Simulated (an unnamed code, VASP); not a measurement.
**One calculation of GaP, two programs**

INCAR

```
SYSTEM = GaP
  ALGO = Normal
  DIPOL = 0.5 0.5 0.257
  EDIFF = 1E-6
  ENCUT = 400
  GGA = PE
  GGA_COMPAT = .False.
  IDIPOL = 3
  ISIF = 2
  ISMEAR = 0
  IVDW = 12
  LASPH = .True.
  LCHARG = .True.
  LDIPOL = .True.
  LELF = .True.
  LREAL = .False.
  LVACPOTAV = .True.
  LVHAR = .True.
  LWAVE = .False.
  NBANDS = 16
  NELM = 120
  NELMDL = -8
  PREC = Accurate
  SIGMA = 0.05
```

KPOINTS

```
k-points
0
Gamma
  9 9 1
  0 0 0
```

POSCAR

```
GaP
1.0
    3.8812078870      0.0000000000      0.0000000000
   -1.9406039435      3.3612246275      0.0000000000
    0.0000000000      0.0000000000     18.2936108816
Ga P
1 1
Direct
    0.3333333333      0.6666666667      0.2676784519
    0.6666666667      0.3333333333      0.2459875215
```

Input for the unnamed code:

```yaml
crystal:
  lattice:
    - [3.881207903, 0.0, 0.0]
    - [-1.9406039515, 3.3612246414, 0.0]
    - [0.0, 0.0, 18.2936108563]
  atoms:
    - { symbol: Ga, position: [0.3333333333, 0.6666666667, 0.2676784516] }
    - { symbol: P, position: [0.6666666667, 0.3333333333, 0.2459875218] }
basis:
  ecutwfc: 420
kpoints:
  mp_grid: { grid: [9, 9, 1] }
hamiltonian:
  xc: pbe
  pseudopotentials: { kind: paw, paw: { folder: soft_1 } }
  dispersion: d3bj
scf:
  occupations: { method: gaussian, width: 0.05 }
output:
  forces: true
  eigenvalues: true
efield:
  axis: 3
  dipole_correction: true
  ramp_width: 0.04
```

Alike in both runs: task single point; functional PBE; dispersion D3(BJ); k mesh 9 × 9 × 1; occupations gaussian, width 0.05 eV; no spin polarisation.

```csv
,VASP,unnamed code
version,VASP 6.6.1,unnamed code
potentials or method,"VASP PAW PBE potentials, release 64 (Ga_d, P), cutoff 400 eV","scalar-relativistic, plane waves, PAW"
valence electrons in the cell,18,18
```

|  | VASP | unnamed code | unnamed code less VASP |
| --- | --- | --- | --- |
| gap on the k mesh at the Fermi level (eV) | 1.77 | 1.76 | -0.010 |
| least direct gap on the mesh (eV) | 2.19 | 2.18 | -0.005 |

Cost of the runs:

- unnamed code: 1.5 s of wall time on 1 thread of an AMD EPYC 9R45 (Zen 5), started by `dft run input.yaml --threads 1 --pin off --max-ram 3072MiB --backend cpu --events-out ev --progress --plain --runs-dir out`.

Each run was timed once on a shared host, so it is rough. A time includes anything else that the run computed. The unnamed code was a development build. These times show the scale of the cost.
